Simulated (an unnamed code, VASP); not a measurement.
# Gd: VASP beside the unnamed code

File INCAR:

```
SYSTEM = Gd
PREC = Accurate
ENCUT = 520
EDIFF = 1E-6
ISMEAR = -1
SIGMA = 0.1
LREAL = .False.
LASPH = .True.
NELM = 150
ALGO = Normal
ISIF = 2
LWAVE = .False.
LCHARG = .False.
ISPIN = 2
MAGMOM = 7 -7
LORBIT = 11
LMAXMIX = 6
LDAU = .True.
LDAUTYPE = 1
LDAUL = 3
LDAUU = 7.91
LDAUJ = 0.63
LDAUPRINT = 1
GGA = PE
NBANDS = 29
```

Contents of KPOINTS:

```
regular mesh
0
Gamma
  7 7 4
  0 0 0
```

POSCAR

```
Gd
1.0
    3.6465368500      0.0000000000      0.0000000000
   -1.8232684300      3.1579973800      0.0000000000
    0.0000000000      0.0000000000      5.8240087100
Gd
2
Direct
    0.3333300000      0.6666700000      0.2500000000
    0.6666600000      0.3333300000      0.7500000000
```

Input for the unnamed code:

```yaml
crystal:
  lattice:
    - [3.64653685, 0.0, 0.0]
    - [-1.82326843, 3.15799738, 0.0]
    - [0.0, 0.0, 5.82400871]
  atoms:
    - { symbol: Gd, position: [0.33333, 0.66667, 0.25], spin: 7.0 }
    - { symbol: Gd, position: [0.66666, 0.33333, 0.75], spin: -7.0 }
kpoints:
  mp_grid: { grid: [7, 7, 4], shift: [0, 0, 0] }
magnetization:
  spin_polarized: true
scf:
  occupations: { method: fermi_dirac }
  lower_state_search: "off"
  max_iter: 200
hamiltonian:
  pseudopotentials: { kind: paw }
  xc: pbe
  hubbard:
    projectors: all-electron-ortho-atomic
    sites: [{ species: Gd, l: f, u: 7.91, j: 0.63 }]
basis:
  ecutwfc: 420
  fft_grid_basis: typed
output:
  forces: true
  stress: true
  eigenvalues: true
  bader: true
  populations: true
  elf: true
  write_potential: true
  volumetric_format: npy
  dos:
    e_range: [-12, 8]
    de: 0.05
    projected: { site_lists: { Gd: [Gd] } }
checkpoint:
  read: saved_state
```

Alike in both runs: task single point; functional PBE; k mesh 7 × 7 × 4; collinear spin; Hubbard terms Gd f U = 7.91 eV, J = 0.63 eV.

```csv
,VASP,unnamed code
version,VASP 6.6.1,unnamed code
potentials or method,"VASP PAW PBE potentials, release 64 (Gd)",PAW plane waves
plane-wave cutoff (eV),520,420
occupations,"fermi-dirac, width 0.1 eV",fermi-dirac
valence electrons in the cell,36,36
```

VASP gave:

- pressure (GPa): 0.2
- traceless stress, the component that is largest in VASP (GPa): 0.56
- net moment per atom (μB): 0.00
- size of the moment on the site where the two differ most (μB): 7.06

Task: Which values does the unnamed code return?

Result: Pressure (GPa): 0.1; traceless stress, the component that is largest in VASP (GPa): 0.63; net moment per atom (μB): 0.00; size of the moment on the site where the two differ most (μB): 7.39.

Site moments also hang on the region over which each program counts them. The programs project onto different local orbitals, so the same U acts differently, and such runs can settle in different states. The unnamed code's warnings: filled band counts differ across k points, stability check not made, structure snapped to symmetry.

Spin-orbit coupling is off throughout.
